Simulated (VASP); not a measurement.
# InAs (R3m) in VASP: settings compared

Aim: see how the results for InAs move with the level of theory and the settings. Levels: r2SCAN, PBE. Tasks: single point.

Program: VASP 6.6.1. These are calculated values, not measurements. Logs are shortened: lines on timing, memory, paths and dates and some standing lists are left out, and cuts for length are marked.

### Step 1. The cell of the first run

Symmetry: R3m, No. 160, trigonal system. Conventional cell: a = 4.449 Å, b = 4.449 Å, c = 10.399 Å, α = 90.00°, β = 90.00°, γ = 120.00°. Within 3.5 Å of In (site symmetry 3m) lie 4 As at 2.65 to 2.69 Å. As (site symmetry 3m) has 4 In at 2.65 to 2.69 Å within 3.5 Å.

### Step 2. Single point, r2SCAN (epitaxial 111 strain +3.0%)

The input, POSCAR:

```
InAs
1.0
   -0.0961747055      3.0500534818      3.0500534818
    3.0500534818     -0.0961747055      3.0500534818
    3.0500534818      3.0500534818     -0.0961747055
In As
1 1
Direct
   -0.0025179149     -0.0025179149     -0.0025179149
    0.2525179149      0.2525179149      0.2525179149
```

The input, INCAR.step1:

```
SYSTEM = InAs
PREC = Accurate ; ENCUT = 560
ISMEAR = -1 ; SIGMA = 0.02
LREAL = .False. ; LASPH = .True.
NELM = 120 ; NBANDS = 21
GGA = PE ; ALGO = Normal
EDIFF = 1E-5 ; LWAVE = .True.
LCHARG = .False. ; GGA_COMPAT = .False.
```

The input, INCAR.step2:

```
SYSTEM = InAs
PREC = Accurate ; ENCUT = 560
EDIFF = 1E-6 ; ISMEAR = -1
SIGMA = 0.02 ; LREAL = .False.
LASPH = .True. ; NELM = 120
ALGO = Normal ; ISIF = 2
LWAVE = .False. ; LCHARG = .False.
METAGGA = R2SCAN ; LMIXTAU = .True.
NBANDS = 21 ; ISTART = 1
GGA_COMPAT = .False.
```

The input, KPOINTS:

```
Automatic mesh
0
Gamma
  8 8 8
  0 0 0
```

Potentials or basis: VASP PAW PBE potentials, release 64 (In_d, As_d).

Run with:

```bash
> cat potpaw_PBE.64/In_d/POTCAR potpaw_PBE.64/As_d/POTCAR > POTCAR
> cp INCAR.step1 INCAR
> mpirun -np 1 vasp_std > vasp.out
> cp INCAR.step2 INCAR
> mpirun -np 1 vasp_std > vasp.out
```

OUTCAR:

```text
SYSTEM = InAs
   PREC = Accurate
   ENCUT = 560
   EDIFF = 1E-6
   ISMEAR = -1
   LREAL = .False.
   LASPH = .True.
   NELM = 120
   ISIF = 2
   METAGGA = R2SCAN
   ISTART = 1

 ion  position               nearest neighbor table
   1  0.997  0.997  0.997-   2 2.65   2 2.69   2 2.69   2 2.69
   2  0.253  0.253  0.253-   1 2.65   1 2.69   1 2.69   1 2.69

  LATTYP: Found a trigonal (rhomboedric) cell.
 ALAT       =     4.3144990506
 COS(alpha) =     0.4682350852

  Lattice vectors:

 A1 = (  -0.0961747055,   3.0500534818,   3.0500534818)
 A2 = (   3.0500534818,  -0.0961747055,   3.0500534818)
 A3 = (   3.0500534818,   3.0500534818,  -0.0961747055)

Analysis of symmetry for initial positions (statically):
=====================================================================
 Subroutine PRICEL returns:
 Original cell was already a primitive cell.

 Routine SETGRP: Setting up the symmetry group for a
 trigonal (rhombohedral) supercell.

 Subroutine GETGRP returns: Found  6 space group operations
 (whereof  6 operations were pure point group operations)
 out of a pool of 12 trial point group operations.

The static configuration has the point symmetry C_3v.

Analysis of symmetry for dynamics (positions and initial velocities):
=====================================================================
 Subroutine PRICEL returns:
 Original cell was already a primitive cell.

 Routine SETGRP: Setting up the symmetry group for a
 trigonal (rhombohedral) supercell.

 Subroutine GETGRP returns: Found  6 space group operations
 (whereof  6 operations were pure point group operations)
 out of a pool of 12 trial point group operations.

The dynamic configuration has the point symmetry C_3v.

 Subroutine INISYM returns: Found  6 space group operations
 (whereof  6 operations are pure point group operations),
 and found     1 'primitive' translations

----------------------------------------------------------------------------------------

                                     Primitive cell

  volume of cell :      59.4314

  direct lattice vectors                    reciprocal lattice vectors
    -0.096174705  3.050053482  3.050053482    -0.156374764  0.161466136  0.161466136
     3.050053482 -0.096174705  3.050053482     0.161466136 -0.156374764  0.161466136
     3.050053482  3.050053482 -0.096174705     0.161466136  0.161466136 -0.156374764

  length of vectors
     4.314499051  4.314499051  4.314499051     0.276759269  0.276759269  0.276759269

  position of ions in fractional coordinates (direct lattice)
     0.997482085  0.997482085  0.997482085
     0.252517915  0.252517915  0.252517915

  ion indices of the primitive-cell ions
   primitive index   ion index
                 1           1
                 2           2

----------------------------------------------------------------------------------------

 KPOINTS: Automatic mesh

Automatic generation of k-mesh.
 Grid dimensions read from file:
 generate k-points for:    8    8    8

 Generating k-lattice:

  Cartesian coordinates                     Fractional coordinates (reciprocal lattice)
    -0.019546846  0.020183267  0.020183267     0.125000000  0.000000000  0.000000000
     0.020183267 -0.019546846  0.020183267     0.000000000  0.125000000  0.000000000
     0.020183267  0.020183267 -0.019546846     0.000000000  0.000000000  0.125000000

  Length of vectors
     0.034594909  0.034594909  0.034594909

  Shift w.r.t. Gamma in fractional coordinates (k-lattice)
     0.000000000  0.000000000  0.000000000

 Subroutine IBZKPT returns following result:
 ===========================================

 Found     65 irreducible k-points:

 Following reciprocal coordinates:
            Coordinates               Weight
  0.000000  0.000000  0.000000      1.000000
  0.125000  0.000000 -0.000000      6.000000
  0.250000  0.000000 -0.000000      6.000000
  0.375000  0.000000  0.000000      6.000000
  0.500000  0.000000 -0.000000      3.000000
  0.125000  0.125000 -0.000000      6.000000
[... 16 lines left out ...]
  0.250000  0.125000  0.125000      6.000000
  0.375000  0.125000  0.125000      6.000000
 [... further k-points ...]
   k-points           NKPTS =     65   k-points in BZ     NKDIM =     65   number of bands    NBANDS=     21
   number of dos      NEDOS =    301   number of ions     NIONS =      2
   total plane-waves  NPLWV =  46656
   dimension x,y,z NGX =    36 NGY =   36 NGZ =   36
   dimension x,y,z NGXF=    72 NGYF=   72 NGZF=   72
   ions per type =               1   1
   NGX,Y,Z   is equivalent  to a cutoff of  13.87, 13.87, 13.87 a.u.
   NGXF,Y,Z  is equivalent  to a cutoff of  27.74, 27.74, 27.74 a.u.
 SYSTEM =  InAs
   PREC   = accura    normal or accurate (medium, high low for compatibility)
   ISTART =      1    job   : 0-new  1-cont  2-samecut
   ICHARG =      0    charge: 1-file 2-atom 10-const
   ISPIN  =      1    spin polarized calculation?
   LNONCOLLINEAR =      F non collinear calculations
   LSORBIT =      F    spin-orbit coupling
   LASPH  =      T    aspherical Exc in radial PAW
   ENCUT  =  560.0 eV  41.16 Ry    6.42 a.u.   8.32  8.32  8.32*2*pi/ulx,y,z
   NELM   =    120;   NELMIN=  2; NELMDL=  0     # of ELM steps
   EDIFF  = 0.1E-05   stopping-criterion for ELM
   LREAL  =      F    real-space projection
   EDIFFG = 0.1E-04   stopping-criterion for IOM
   NSW    =      0    number of steps for IOM
   IBRION =     -1    ionic relax: 0-MD 1-quasi-New 2-CG
   NFREE  =      0    steps in history (QN), initial steepest desc. (CG)
   ISIF   =      2    stress and relaxation
   ISYM   =      2    0-nonsym 1-usesym 2-fastsym
   POTIM  = 0.5000    time-step for ionic-motion
   TEBEG  =    0.0;   TEEND  =   0.0 temperature during run
   PSTRESS=    0.0 pullay stress
   NELECT =      28.0000    total number of electrons
   NUPDOWN=      -1.0000    fix difference up-down
   EMIN   =  10.00;   EMAX   =-10.00  energy-range for DOS
   EFERMI =   0.00;   METHOD = LEGACY
   ISMEAR =    -1;   SIGMA  =   0.02  broadening in eV -4-tet -1-fermi 0-gaus
   EFERMI_NEDOS =   21; number of points for ismear=-14 and -15
   IALGO  =     38    algorithm
   IMIX   =      4    mixing-type and parameters
     AMIX     =   0.40;   BMIX     =  1.00
     AMIX_MAG =   1.60;   BMIX_MAG =  1.00
  volume/ion in A,a.u.               =      29.72       200.53
  Fermi-wavevector in a.u.,A,eV,Ry     =   1.273861  2.407249 22.078477  1.622722
  Thomas-Fermi vector in A             =   2.406661
   LORBIT       =      0    0 simple, 1 ext, 2 COOP (PROOUT), +10 PAW based schemes
   METAGGA = R2SCAN    functional components
   LHFCALC =     F    Hartree Fock is set to
   AEXX    =    0.0000 exact exchange contribution
   IVDW    =     0    specifies the selected vdW correction
   LEPSILON=     F    determine dielectric tensor
   LRPA    =     F    only Hartree local field effects (RPA)
 non-spin polarized calculation
  energy-cutoff  :      560.00
  volume of cell :       59.43
 maximum number of plane-waves:      1814
 NGX is ok and might be reduce to    36
   NGX = 17   NGY = 17   NGZ = 17

 number of electron      27.9999997 magnetization

 Free energy of the ion-electron system (eV)
  ---------------------------------------------------
  ext. energy  EPLUGINS =         0.00000000
  ---------------------------------------------------
  free energy    TOTEN  =       -38.05294656 eV

  energy without entropy =      -38.05293823  energy(sigma->0) =      -38.05294239

 E-fermi :   3.0687     XC(G=0):  -9.7409

 val. band max:        2.9355052241   @ k =   0.1250   0.0000  -0.0000
 cond. band min:       3.1655007604   @ k =   0.0000   0.0000   0.0000
 fundamental gap:      0.2299955362
 Fermi energy:         3.0687163522

 k-point     1 :       0.0000    0.0000    0.0000
  band No.  band energies     occupation
      1     -32.6551      2.00000
      2     -32.6551      2.00000
      3     -32.6474      2.00000
      4     -32.6419      2.00000
      5     -32.6419      2.00000
      6     -11.7682      2.00000
[... 13 lines left out ...]
     20      13.0108      0.00000
     21      13.0108      0.00000

 k-point     2 :       0.1250    0.0000   -0.0000
  band No.  band energies     occupation
      1     -32.6551      2.00000
      2     -32.6551      2.00000
      3     -32.6474      2.00000
      4     -32.6419      2.00000
      5     -32.6418      2.00000
      6     -11.7798      2.00000
[... 13 lines left out ...]
     20      12.1141      0.00000
     21      12.3539      0.00000

 k-point     3 :       0.2500    0.0000   -0.0000
  band No.  band energies     occupation
      1     -32.6551      2.00000
      2     -32.6550      2.00000
      3     -32.6474      2.00000
      4     -32.6419      2.00000
      5     -32.6418      2.00000
      6     -11.8140      2.00000
[... 13 lines left out ...]
     20      11.7634      0.00000
     21      12.2380      0.00000

 k-point     4 :       0.3750    0.0000    0.0000
  band No.  band energies     occupation
      1     -32.6551      2.00000
      2     -32.6549      2.00000
      3     -32.6473      2.00000
      4     -32.6419      2.00000
      5     -32.6417      2.00000
      6     -11.8464      2.00000
[... 13 lines left out ...]
     20      12.5030      0.00000
     21      13.2396      0.00000

 k-point     5 :       0.5000    0.0000   -0.0000
  band No.  band energies     occupation
      1     -32.6551      2.00000
      2     -32.6549      2.00000
      3     -32.6473      2.00000
      4     -32.6419      2.00000
      5     -32.6416      2.00000
      6     -11.8593      2.00000
[... 13 lines left out ...]
     20      13.6201      0.00000
     21      14.0384      0.00000
[... 382 lines left out ...]
     20      14.9057      0.00000
     21      15.0260      0.00000

 k-point    22 :       0.1250    0.1250    0.1250
  band No.  band energies     occupation
      1     -32.6551      2.00000
      2     -32.6551      2.00000
      3     -32.6474      2.00000
      4     -32.6418      2.00000
      5     -32.6418      2.00000
      6     -11.7873      2.00000
[... 13 lines left out ...]
     20      12.0685      0.00000
     21      12.0685      0.00000

 k-point    23 :       0.2500    0.1250    0.1250
  band No.  band energies     occupation
      1     -32.6551      2.00000
      2     -32.6551      2.00000
      3     -32.6474      2.00000
      4     -32.6419      2.00000
      5     -32.6417      2.00000
      6     -11.8105      2.00000
[... 13 lines left out ...]
     20      12.0049      0.00000
     21      12.7635      0.00000

 k-point    24 :       0.3750    0.1250    0.1250
  band No.  band energies     occupation
      1     -32.6551      2.00000
      2     -32.6550      2.00000
      3     -32.6474      2.00000
      4     -32.6419      2.00000
      5     -32.6416      2.00000
      6     -11.8414      2.00000
[... 13 lines left out ...]
     20      12.6574      0.00000
     21      13.6361      0.00000

 [... further k-points ...]

------------------------ aborting loop because EDIFF is reached ----------------------------------------

  FORCE on cell =-STRESS in cart. coord.  units (eV):
  Direction    XX          YY          ZZ          XY          YZ          ZX
  --------------------------------------------------------------------------------------
  -------------------------------------------------------------------------------------
  Total       -0.8018135     -0.8018135     -0.8018135      0.4005637      0.4005637      0.4005637
  in kB      -21.6156215    -21.6156215    -21.6156215     10.7985631     10.7985631     10.7985631
  external PRESSURE =     -21.6156215 kB  Pullay stress =       0.0000000 kB

 VOLUME and BASIS-vectors are now :
 -----------------------------------------------------------------------------
  energy-cutoff  :      560.00
  volume of cell :       59.43
      direct lattice vectors                 reciprocal lattice vectors
    -0.096174705  3.050053482  3.050053482    -0.156374764  0.161466136  0.161466136
     3.050053482 -0.096174705  3.050053482     0.161466136 -0.156374764  0.161466136
     3.050053482  3.050053482 -0.096174705     0.161466136  0.161466136 -0.156374764

 POSITION                                       TOTAL-FORCE (eV/Angst)
 -----------------------------------------------------------------------------------
      5.98881      5.98881      5.98881         0.004843      0.004843      0.004843
      1.51610      1.51610      1.51610        -0.004843     -0.004843     -0.004843
 -----------------------------------------------------------------------------------
    total drift:                               -0.000477     -0.000477     -0.000477

  FREE ENERGIE OF THE ION-ELECTRON SYSTEM (eV)
  ---------------------------------------------------
  free  energy   TOTEN  =       -38.0529465557 eV

  energy  without entropy=      -38.0529382257  energy(sigma->0) =      -38.05294239
```

Wall time 2.4 min (1 thread of Intel Xeon 6975P-C (Granite Rapids), shared host); peak memory 0.27 GiB.

What came out:

- Free energy: -38.0529 eV
- Pressure: -2.2 GPa
- Largest force: 0.008 eV/Å
- Band gap on the k mesh: 0.23 eV (least direct gap 0.29 eV)

Forces in eV/Å, atoms in the order of the input:
```
In   0.005  0.005  0.005
As  -0.005 -0.005 -0.005
```

Stress tensor (GPa, compression positive):
```
-2.16  1.08  1.08
 1.08 -2.16  1.08
 1.08  1.08 -2.16
```

Caveat: the cell differs from its parent crystal (epitaxial 111 strain +3.0%); semilocal functionals underestimate gaps, and a narrow one can read as zero; the PAW data sets were made with another functional, which shifts forces and pressure a little; spin-orbit coupling is left out, which moves the levels of the heavy elements. A k mesh can miss the band edges.

### Step 3. Single point, PBE (epitaxial 111 strain +1.0%)

The input, INCAR:

```
  PREC = Accurate
  ENCUT = 510
  EDIFF = 1E-6
  ISMEAR = -1
  SIGMA = 0.02
  LREAL = False
  LASPH = True
  NELM = 120
  ALGO = Normal
  ISIF = 2
  LWAVE = False
  LCHARG = False
  GGA = PE
  NBANDS = 21
  GGA_COMPAT = False
```

The input, KPOINTS:

```
regular mesh
0
Gamma
  8 8 8
```

The input, POSCAR:

```
InAs
1.0
   -0.0328476838      3.0522886940      3.0522886940
    3.0522886940     -0.0328476838      3.0522886940
    3.0522886940      3.0522886940     -0.0328476838
In As
1 1
Direct
   -0.0009266744     -0.0009266744     -0.0009266744
    0.2509266744      0.2509266744      0.2509266744
```

Potentials or basis: VASP PAW PBE potentials, release 64 (In_d, As_d).

Run with:

```bash
> cat potpaw_PBE.64/In_d/POTCAR potpaw_PBE.64/As_d/POTCAR > POTCAR
> mpirun -np 1 vasp_std > vasp.out
```

It took 28 s on 1 thread of Intel Xeon Platinum 8488C (Sapphire Rapids), shared host; peak memory 0.22 GiB.

Results (log left out):

- Free energy: -7.7178 eV
- Pressure: 1.3 GPa
- Largest force: 0.004 eV/Å
- Band gap on the k mesh: 0.10 eV

Forces on the atoms (eV/Å):
```
In  -0.002 -0.002 -0.002
As   0.002  0.002  0.002
```

Stress tensor (GPa, compression positive):
```
1.31 0.35 0.35
0.35 1.31 0.35
0.35 0.35 1.31
```

Levels at points of the mesh, in eV from the valence-band top:
| k point | band 12 | band 13 | band 14 | band 15 | band 16 | band 17 |
| --- | --- | --- | --- | --- | --- | --- |
| (0.00, 0.00, 0.00) | -0.40 | 0.00 | 0.00 | 0.10 | 3.88 | 3.88 |
| (0.50, 0.00, 0.00) | -5.52 | -0.90 | -0.84 | 0.94 | 4.70 | 4.73 |
| (0.50, 0.50, 0.00) | -5.61 | -2.19 | -2.09 | 1.64 | 2.10 | 8.82 |
| (0.50, 0.50, 0.50) | -5.47 | -0.95 | -0.95 | 0.77 | 4.62 | 4.62 |

Caveat: the cell differs from its parent crystal (epitaxial 111 strain +1.0%); semilocal functionals underestimate gaps, and a narrow one can read as zero; spin-orbit coupling is left out, which moves the levels of the heavy elements.
